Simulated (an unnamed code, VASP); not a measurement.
**NbC in VASP and in the unnamed code**

```
CELL_PARAMETERS angstrom
0.00000 2.23455 2.23455
2.23455 0.00000 2.23455
2.23455 2.23455 0.00000
ATOMIC_POSITIONS crystal
Nb 0.00000 0.00000 0.00000
C 0.50000 0.50000 0.50000
```

Alike in both runs: functional PBEsol; k mesh 8 × 8 × 8; occupations fermi-dirac, width 0.05 eV; non-collinear spin, spin-orbit coupling.

|  | VASP | unnamed code |
| --- | --- | --- |
| version | VASP 6.6.1 | unnamed code |
| potentials or method | VASP PAW PBE potentials, release 64 (Nb_sv, C), cutoff 600 eV | all-electron LAPW, relativistic spinors |
| task | single point | band structure |

|  | VASP | unnamed code | unnamed code less VASP |
| --- | --- | --- | --- |
| pressure (GPa) | -4.5 | -4.1 | +0.41 |
| net moment per atom (μB) | 0.00 | 0.00 | 0.000 |

VASP's potentials were made for PBE, not for PBEsol. The unnamed code ran all-electron here, and VASP with PAW potentials.

Noted on the unnamed code's run: the k mesh is thin for a metal, which can move the energy by tens of meV per atom.

How long it took:

|  | VASP | unnamed code |
| --- | --- | --- |
| wall time | not given | 65 s |
| run on | 1 core | 1 thread |
| processor | Intel Xeon 6975P-C (Granite Rapids) | Intel Xeon Platinum 8259CL (Skylake/Cascade Lake) |
| launch command | `mpirun -np 1 vasp_ncl > vasp.out` | `dft run input.yaml --threads 1 --pin off --max-ram 3072MiB --backend cpu --events-out ev --progress --plain --runs-dir out` |

Each run was timed once on a shared host, so it is rough. A time includes anything else that the run computed. The unnamed code was a development build. These times show the scale of the cost.
